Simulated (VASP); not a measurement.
Write the native input for VASP 6.6.1 that does the following.

* Task: relaxation of cell and atoms
* Functional: PBE
* Potentials or basis: VASP PAW PBE potentials, release 64 (La, Ta_pv)
* Cutoff: 500 eV
* k mesh: 5 × 5 × 5
* Occupations: gaussian, width 0.2 eV
* Spin: no spin polarisation
* Dipole correction: no
* Further INCAR settings: ALGO = Normal; EDIFF = 1e-07; IBRION = 2; EDIFFG = -0.08; NSW = 36; ISIF = 3

The structure of La2Ta lies in POSCAR:

```
La2Ta
1.0
    0.0000000000      3.5989014200      3.5989014200
    3.5989014200      0.0000000000      3.5989014200
    3.5989014200      3.5989014200      0.0000000000
La Ta
2 1
Direct
    0.2500000000      0.2500000000      0.2500000000
    0.7500000000      0.7500000000      0.7500000000
    0.5000000000      0.5000000000      0.5000000000
```

The cell was generated, and may not be a known phase.

One way to write it, as run:

INCAR

```
SYSTEM = La2Ta
  ALGO = Normal
  EDIFF = 1E-7
  EDIFFG = -0.08
  ENCUT = 500
  GGA = PE
  GGA_COMPAT = .FALSE.
  IBRION = 2
  ISIF = 3
  ISMEAR = 0
  LASPH = .TRUE.
  LCHARG = .FALSE.
  LMAXMIX = 6
  LREAL = .FALSE.
  LWAVE = .FALSE.
  NELM = 200
  NELMIN = 4
  NSW = 36
  PREC = Accurate
  SIGMA = 0.2
```

KPOINTS

```
k-points
0
G
  5 5 5
  0 0 0
```

Potentials or basis: VASP PAW PBE potentials, release 64 (La, Ta_pv).

The run is started by

```bash
$ cat potpaw_PBE.64/La/POTCAR potpaw_PBE.64/Ta_pv/POTCAR > POTCAR
$ mpirun -np 1 vasp_std > vasp.out
```

It gave:

```yaml
Relaxed_volume: 32.35 Å³/atom
Relaxed_cell: a = 5.158 Å, b = 5.158 Å, c = 5.158 Å, α = 60.00°, β = 60.00°, γ = 60.00°
Space_group_after_relaxing_to_0.1_Å: Fm-3m (No. 225)
Energy_gained_by_relaxing: 4.3 meV/atom
Ionic_steps: 2
Pressure_after_relaxing: -0.3 GPa
Band_gap_on_the_k_mesh: zero (an odd number of electrons rules out a gap without spin polarisation)
```

Caveat: spin-orbit coupling is left out, which moves the levels of the heavy elements.

Wall time 71 s on 1 thread of Intel Xeon 8481C (shared host), peak memory 0.26 GiB.
